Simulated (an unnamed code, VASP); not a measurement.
Rh in VASP and in the unnamed code

Contents of POSCAR:

```
Rh
1.0
    0.0000000000      1.9015500000      1.8825345000
    1.9015500000      0.0000000000      1.8825345000
    1.9015500000      1.9015500000      0.0000000000
Rh
1
Direct
    0.0000000000      0.0000000000      0.0000000000
```

The input INCAR.step1:

```
SYSTEM = Rh
ALGO = Normal
EDIFF = 1E-4
ENCUT = 520
GGA = PE
ISMEAR = 0
LASPH = .True.
LCHARG = .False.
LREAL = .False.
LWAVE = .True.
NBANDS = 14
NELM = 60
PREC = Accurate
SIGMA = 0.15
```

INCAR.step2

```
SYSTEM = Rh
ALGO = Normal
EDIFF = 1E-6
ENCUT = 520
ISIF = 2
ISMEAR = 0
ISTART = 1
LASPH = .True.
LCHARG = .False.
LMIXTAU = .True.
LREAL = .False.
LWAVE = .False.
METAGGA = R2SCAN
NBANDS = 14
NELM = 60
PREC = Accurate
SIGMA = 0.15
```

File KPOINTS:

```
k-points
0
Gamma
  22 22 22
  0 0 0
```

Input for the unnamed code:

```yaml
crystal:
  lattice:
    - [0.0, 1.90155, 1.8825345]
    - [1.90155, 0.0, 1.8825345]
    - [1.90155, 1.90155, 0.0]
  atoms:
    - { symbol: Rh, position: [0.0, 0.0, 0.0] }
basis:
  ecutwfc: 500
kpoints:
  mp_grid: { grid: [22, 22, 22] }
hamiltonian:
  xc: r2scan
scf:
  occupations: { method: gaussian, width: 0.15 }
output:
  forces: true
  stress: true
  eigenvalues: true
```

Change from the starting cell: strain -0.0100 x Voigt [0, 0, 1, 0, 0, 0], atoms carried along.

Alike in both runs: task single point; functional r2SCAN; k mesh 22 × 22 × 22; occupations gaussian, width 0.15 eV; no spin polarisation.

|  | VASP | unnamed code |
| --- | --- | --- |
| version | VASP 6.6.1 | unnamed code |
| potentials or method | VASP PAW PBE potentials, release 64 (Rh_pv) | scalar-relativistic, plane waves, PAW |
| plane-wave cutoff (eV) | 520 | 500 |
| valence electrons in the cell | 15 | 17 |

The unnamed code gave:

```
gap on the k mesh at the Fermi level (eV)                     : none
pressure (GPa)                                                : 2.3
traceless stress, the component that is largest in VASP (GPa) : 1.67
```

**Question.** What did VASP give for the same quantities?

**Answer.** gap on the k mesh at the Fermi level (eV): none; pressure (GPa): 3.5; traceless stress, the component that is largest in VASP (GPa): 1.68.

VASP's potentials were made for PBE, not for r2SCAN. A gap of «none» marks a metal or a gap that the smearing closes. The functional is the same, so the differences come from potentials, cutoffs and numerics. VASP's potentials hold 15 valence electrons a cell and the unnamed code's 17, so a difference there can come from the potentials and not from the codes.

How long it took:

|  | VASP | unnamed code |
| --- | --- | --- |
| wall time | not given | 14 s |
| run on | 1 core | 1 thread |
| processor | Intel Xeon 6975P-C (Granite Rapids) | Intel Xeon at 2.7 GHz |
| launch command | `mpirun -np 1 vasp_std > vasp.out` | `dft run input.yaml --threads 1 --pin off --max-ram 2560MiB --backend cpu --events-out ev --progress --plain --runs-dir out` |

Each time is that of a single run on a shared host, so it is rough. A time includes anything else that the run computed. The unnamed code was a development build.
